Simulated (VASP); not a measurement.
# Os (Fd-3m) in VASP: relaxation of cell and atoms with revPBE

Aim: the relaxation of cell and atoms of Os with revPBE.

All numbers are computed with VASP 6.6.1; they aren't measurements. Logs are shortened: lines on timing, memory, paths and dates and some standing lists are left out, and cuts for length are marked.

### 1 The cell of the first run

Symmetry: Fd-3m, No. 227, cubic system. Conventional cell: a = 5.326 Å, b = 5.326 Å, c = 5.326 Å, α = 90.00°, β = 90.00°, γ = 90.00°. Os (site symmetry -43m) has 4 Os at 2.31 Å within 3.0 Å.

This isn't the form of Os at room conditions, which is hcp.

### 2 Relaxation of cell and atoms, revPBE

The input, INCAR:

```
SYSTEM = Os
  PREC = Accurate
  ENCUT = 600
  EDIFF = 1E-7
  ISMEAR = -1
  SIGMA = 0.1
  LREAL = .FALSE.
  LASPH = .TRUE.
  NELM = 120
  ALGO = Normal
  ISIF = 3
  LWAVE = .FALSE.
  LCHARG = .FALSE.
  GGA = RE
  IBRION = 2
  NSW = 80
  EDIFFG = -0.01
  GGA_COMPAT = .FALSE.
  NELMIN = 4
```

The input, KPOINTS:

```
Automatic mesh
0
G
  10 10 10
  0 0 0
```

The input, POSCAR:

```
Os
1.0
    0.0000000000      2.6631674351      2.6631674351
    2.6631674351      0.0000000000      2.6631674351
    2.6631674351      2.6631674351      0.0000000000
Os
2
Direct
    0.1250000000      0.1250000000      0.1250000000
    0.8750000000      0.8750000000      0.8750000000
```

Potentials or basis: VASP PAW PBE potentials, release 64 (Os).

Launch:

```console
$ cat potpaw_PBE.64/Os/POTCAR > POTCAR
$ mpirun -np 1 vasp_std > vasp.out
```

OUTCAR:

```text
SYSTEM = Os
   PREC = Accurate
   ENCUT = 600
   EDIFF = 1E-7
   ISMEAR = -1
   LREAL = .FALSE.
   LASPH = .TRUE.
   NELM = 120
   ISIF = 3
   GGA = RE
   IBRION = 2
   NSW = 80
   EDIFFG = -0.01
   NELMIN = 4

 ion  position               nearest neighbor table
   1  0.125  0.125  0.125-   2 2.31   2 2.31   2 2.31   2 2.31
   2  0.875  0.875  0.875-   1 2.31   1 2.31   1 2.31   1 2.31

  LATTYP: Found a face centered cubic cell.
 ALAT       =     5.3263348702

  Lattice vectors:

 A1 = (   0.0000000000,   2.6631674351,   2.6631674351)
 A2 = (   2.6631674351,   0.0000000000,   2.6631674351)
 A3 = (   2.6631674351,   2.6631674351,   0.0000000000)

Analysis of symmetry for initial positions (statically):
=====================================================================
 Subroutine PRICEL returns:
 Original cell was already a primitive cell.

 Routine SETGRP: Setting up the symmetry group for a
 face centered cubic supercell.

 Subroutine GETGRP returns: Found 48 space group operations
 (whereof 12 operations were pure point group operations)
 out of a pool of 48 trial point group operations.

The static configuration has the point symmetry D_3d.
 The point group associated with its full space group is O_h .

Analysis of symmetry for dynamics (positions and initial velocities):
=====================================================================
 Subroutine PRICEL returns:
 Original cell was already a primitive cell.

 Routine SETGRP: Setting up the symmetry group for a
 face centered cubic supercell.

 Subroutine GETGRP returns: Found 48 space group operations
 (whereof 12 operations were pure point group operations)
 out of a pool of 48 trial point group operations.

The dynamic configuration has the point symmetry D_3d.
 The point group associated with its full space group is O_h .

 Subroutine INISYM returns: Found 48 space group operations
 (whereof 12 operations are pure point group operations),
 and found     1 'primitive' translations

----------------------------------------------------------------------------------------

                                     Primitive cell

  volume of cell :      37.7768

  direct lattice vectors                    reciprocal lattice vectors
     0.000000000  2.663167435  2.663167435    -0.187746363  0.187746363  0.187746363
     2.663167435  0.000000000  2.663167435     0.187746363 -0.187746363  0.187746363
     2.663167435  2.663167435  0.000000000     0.187746363  0.187746363 -0.187746363

  length of vectors
     3.766287506  3.766287506  3.766287506     0.325186240  0.325186240  0.325186240

  position of ions in fractional coordinates (direct lattice)
[... 35 lines left out ...]
            Coordinates               Weight
  0.000000  0.000000  0.000000      1.000000
  0.100000  0.000000  0.000000      8.000000
  0.200000  0.000000  0.000000      8.000000
  0.300000  0.000000  0.000000      8.000000
  0.400000  0.000000  0.000000      8.000000
  0.500000  0.000000  0.000000      4.000000
[... 16 lines left out ...]
  0.300000  0.300000  0.000000      6.000000
  0.400000  0.300000  0.000000     24.000000
 [... further k-points ...]
   k-points           NKPTS =     47   k-points in BZ     NKDIM =     47   number of bands    NBANDS=     12
   number of dos      NEDOS =    301   number of ions     NIONS =      2
   total plane-waves  NPLWV =  27000
   dimension x,y,z NGX =    30 NGY =   30 NGZ =   30
   dimension x,y,z NGXF=    60 NGYF=   60 NGZF=   60
   ions per type =               2
   NGX,Y,Z   is equivalent  to a cutoff of  13.24, 13.24, 13.24 a.u.
   NGXF,Y,Z  is equivalent  to a cutoff of  26.48, 26.48, 26.48 a.u.
 SYSTEM =  Os
   PREC   = accura    normal or accurate (medium, high low for compatibility)
   ISTART =      0    job   : 0-new  1-cont  2-samecut
   ICHARG =      2    charge: 1-file 2-atom 10-const
   ISPIN  =      1    spin polarized calculation?
   LNONCOLLINEAR =      F non collinear calculations
   LSORBIT =      F    spin-orbit coupling
   LASPH  =      T    aspherical Exc in radial PAW
   ENCUT  =  600.0 eV  44.10 Ry    6.64 a.u.   7.52  7.52  7.52*2*pi/ulx,y,z
   NELM   =    120;   NELMIN=  4; NELMDL= -5     # of ELM steps
   EDIFF  = 0.1E-06   stopping-criterion for ELM
   LREAL  =      F    real-space projection
   EDIFFG = -.1E-01   stopping-criterion for IOM
   NSW    =     80    number of steps for IOM
   IBRION =      2    ionic relax: 0-MD 1-quasi-New 2-CG
   NFREE  =      1    steps in history (QN), initial steepest desc. (CG)
   ISIF   =      3    stress and relaxation
   ISYM   =      2    0-nonsym 1-usesym 2-fastsym
   POTIM  = 0.5000    time-step for ionic-motion
   TEBEG  =    0.0;   TEEND  =   0.0 temperature during run
   PSTRESS=    0.0 pullay stress
   NELECT =      16.0000    total number of electrons
   NUPDOWN=      -1.0000    fix difference up-down
   EMIN   =  10.00;   EMAX   =-10.00  energy-range for DOS
   EFERMI =   0.00;   METHOD = LEGACY
   ISMEAR =    -1;   SIGMA  =   0.10  broadening in eV -4-tet -1-fermi 0-gaus
   EFERMI_NEDOS =   21; number of points for ismear=-14 and -15
   IALGO  =     38    algorithm
   IMIX   =      4    mixing-type and parameters
     AMIX     =   0.40;   BMIX     =  1.00
     AMIX_MAG =   1.60;   BMIX_MAG =  1.00
  volume/ion in A,a.u.               =      18.89       127.47
  Fermi-wavevector in a.u.,A,eV,Ry     =   1.229437  2.323299 20.565422  1.511516
  Thomas-Fermi vector in A             =   2.364324
   LORBIT       =      0    0 simple, 1 ext, 2 COOP (PROOUT), +10 PAW based schemes
   GGA     = RE    functional components
   LHFCALC =     F    Hartree Fock is set to
   AEXX    =    0.0000 exact exchange contribution
   IVDW    =     0    specifies the selected vdW correction
   LEPSILON=     F    determine dielectric tensor
   LRPA    =     F    only Hartree local field effects (RPA)
 conjugate gradient relaxation of ions
 non-spin polarized calculation
  energy-cutoff  :      600.00
  volume of cell :       37.78
 maximum number of plane-waves:      1295
   NGX = 15   NGY = 15   NGZ = 15

--------------------------------------- Ionic step        1  -------------------------------------------

 number of electron      15.9999999 magnetization

 Free energy of the ion-electron system (eV)
  ---------------------------------------------------
  ext. energy  EPLUGINS =         0.00000000
  ---------------------------------------------------
  free energy    TOTEN  =       -18.58332481 eV

  energy without entropy =      -18.53390003  energy(sigma->0) =      -18.55861242

 E-fermi :   5.8416     XC(G=0): -11.8369

 val. band max:        5.8375503982   @ k =   0.4000   0.2000   0.0000
 cond. band min:       5.8470661119   @ k =   0.5000   0.2000   0.0000
 fundamental gap:      0.0095157137
 Fermi energy:         5.8415893359
[... 872 lines left out ...]
--------------------------------------- Ionic step        5  -------------------------------------------

 number of electron      15.9999998 magnetization

 Free energy of the ion-electron system (eV)
  ---------------------------------------------------
  ext. energy  EPLUGINS =         0.00000000
  ---------------------------------------------------
  free energy    TOTEN  =       -19.09455812 eV

  energy without entropy =      -19.03705847  energy(sigma->0) =      -19.06580830

 E-fermi :   4.4166     XC(G=0): -11.1414

 val. band max:        4.4075144762   @ k =   0.3000   0.2000   0.1000
 cond. band min:       4.4287115996   @ k =   0.3000   0.2000   0.0000
 fundamental gap:      0.0211971234
 Fermi energy:         4.4166136616
[... 389 lines left out ...]
  FREE ENERGIE OF THE ION-ELECTRON SYSTEM (eV)
  ---------------------------------------------------
  free  energy   TOTEN  =       -19.0945581217 eV

  energy  without entropy=      -19.0370584685  energy(sigma->0) =      -19.06580830

 reached required accuracy - stopping structural energy minimisation
```

OSZICAR:

```text
N       E                     dE             d eps       ncg     rms          rms(c)
DAV:   1     0.107145632849E+03    0.10715E+03   -0.77723E+03  1128   0.137E+03
DAV:   2    -0.976812415898E+01   -0.11691E+03   -0.10477E+03  1168   0.383E+02
DAV:   3    -0.188857179944E+02   -0.91176E+01   -0.83576E+01  1476   0.840E+01
[... 50 lines left out ...]
DAV:   4    -0.190945559916E+02   -0.80175E-05   -0.28649E-05  1188   0.378E-02    0.523E-03
DAV:   5    -0.190945581356E+02   -0.21440E-05   -0.64994E-06  1704   0.260E-02    0.597E-03
DAV:   6    -0.190945582548E+02   -0.11913E-06   -0.60654E-07  1180   0.495E-03    0.215E-03
DAV:   7    -0.190945581082E+02    0.14656E-06   -0.94145E-08   608   0.272E-03    0.280E-04
DAV:   8    -0.190945581217E+02   -0.13482E-07   -0.22554E-08   564   0.180E-03
   5 F= -.19094558E+02 E0= -.19065808E+02  d E =-.511233E+00
```

CONTCAR:

```text
Os
   1.00000000000000
    -0.0000000000000000    2.7818571589453089    2.7818571589453089
     2.7818571589453089   -0.0000000000000000    2.7818571589453089
     2.7818571589453089    2.7818571589453089    0.0000000000000000
  Os
     2
Direct
     0.1250000000000000    0.1250000000000000    0.1250000000000000
     0.8750000000000000    0.8750000000000000    0.8750000000000000

  0.00000000E+00  0.00000000E+00  0.00000000E+00
  0.00000000E+00  0.00000000E+00  0.00000000E+00
```

Wall time 2.6 min (1 thread of Intel Xeon (Emerald Rapids), shared host); peak memory 0.19 GiB.

Results:

| Item | Value |
| --- | --- |
| Free energy | -19.0946 eV |
| Relaxed volume | 21.53 Å³/atom |
| Relaxed cell | a = 3.934 Å, b = 3.934 Å, c = 3.934 Å, α = 60.00°, β = 60.00°, γ = 60.00° |
| Space group after relaxing (to 0.1 Å) | Fd-3m (No. 227) |
| Pressure after relaxing | 0.0 GPa |
| Band gap on the k mesh | zero (bands 8 and 9 overlap by 1.11 eV) |

Final structure:
```
Os
1.0
     0.00000    2.78186    2.78186
     2.78186    0.00000    2.78186
     2.78186    2.78186    0.00000
Os
2
Direct
  0.12500 0.12500 0.12500
  0.87500 0.87500 0.87500
```

Caveat: the PAW data sets were made with another functional, which shifts forces and pressure a little; spin-orbit coupling is left out, which moves the levels of the heavy elements.

The gap in the log of VASP goes by the Fermi energy; the results here count the filled bands.